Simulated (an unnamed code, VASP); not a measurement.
# Sc4Si: VASP beside the unnamed code

```xyz
5
Lattice="4.9657 0.0000 0.0000 0.0000 4.9657 0.0000 0.0000 0.0000 4.9657" Properties=species:S:1:pos:R:3 pbc="T T T"
Sc    0.0000    0.0000    0.0000
Sc    2.4828    0.0000    0.0000
Sc    0.0000    2.4828    0.0000
Sc    0.0000    0.0000    2.4828
Si    2.4828    2.4828    2.4828
```

Alike in both runs: functional PBE; k mesh 8 × 8 × 8; occupations gaussian, width 0.1 eV; no spin polarisation.

The unnamed code relaxed the structure, and its values are those at the end. VASP's run is a single point on that final structure, the one shown.

|  | VASP | unnamed code |
| --- | --- | --- |
| version | VASP 6.6.1 | unnamed code |
| potentials or method | VASP PAW PBE potentials, release 64 (Sc_sv, Si) | scalar-relativistic, plane waves, PAW |
| plane-wave cutoff (eV) | 520 | 420 |
| valence electrons in the cell | 48 | 48 |

|  | VASP | unnamed code | unnamed code less VASP |
| --- | --- | --- | --- |
| gap on the k mesh at the Fermi level (eV) | none | none | - |
| pressure (GPa) | 0.1 | 0.0 | -0.14 |

A gap of «none» marks a metal or a gap that the smearing closes.

Run times:

|  | VASP | unnamed code |
| --- | --- | --- |
| wall time | not given | 32 s |
| run on | 1 core | 1 thread |
| processor | Intel Xeon 6975P-C (Granite Rapids) | Intel Xeon Platinum 8488C (Sapphire Rapids) |
| launch command | `mpirun -np 1 vasp_std > vasp.out` | `dft run input.yaml --threads 1 --pin off --max-ram 2048MiB --backend cpu --events-out ev --progress --plain --runs-dir out` |

Each run was timed once on a host shared with other jobs, which can slow it. The unnamed code's time covers its whole relaxation, of 4 steps. The unnamed code was a development build. These times show the scale of the cost.
